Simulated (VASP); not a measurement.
Write the native input for VASP 6.6.1 that does the following.

* Task: single point
* Functional: LDA
* Potentials or basis: VASP PAW LDA potentials, release 64 (C)
* Cutoff: 520 eV
* k mesh: 18 × 18 × 1
* Occupations: gaussian, width 0.03 eV
* Spin: no spin polarisation
* Dipole correction: yes
* Further INCAR settings: ALGO = Normal; EDIFF = 1e-06; NBANDS = 11; NELMDL = -8

The structure of C lies in POSCAR:

```
C
1.0
    2.4444568813      0.0000000000      0.0000000000
   -1.2222284406      2.1169617576      0.0000000000
    0.0000000000      0.0000000000     23.8000000000
C
2
Direct
    0.3333333333      0.6666666667      0.2941176471
    0.6666666667      0.3333333333      0.2941176471
```

These files were run (other wordings do the same):

INCAR

```
SYSTEM = C
ALGO = Normal ; DIPOL = 0.5 0.5 0.294
EDIFF = 1E-6 ; ENCUT = 520
GGA_COMPAT = .False. ; IDIPOL = 3
ISIF = 2 ; ISMEAR = 0
LASPH = .True. ; LCHARG = .True.
LDIPOL = .True. ; LELF = .True.
LREAL = .False. ; LVACPOTAV = .True.
LVHAR = .True. ; LWAVE = .False.
NBANDS = 11 ; NELM = 120
NELMDL = -8 ; PREC = Accurate
SIGMA = 0.03
```

KPOINTS

```
k-points
0
Gamma
  18 18 1
  0 0 0
```

Potentials or basis: VASP PAW LDA potentials, release 64 (C).

Run with:

```bash
$ cat potpaw_LDA.64/C/POTCAR > POTCAR
$ mpirun -np 1 vasp_std > vasp.out
```

It gave:

```json
{
 "Band gap on the k mesh": "zero (filled and empty bands touch)"
}
```

Wall time 56 s on 1 thread of Intel Xeon 8481C (shared host), peak memory 0.19 GiB.
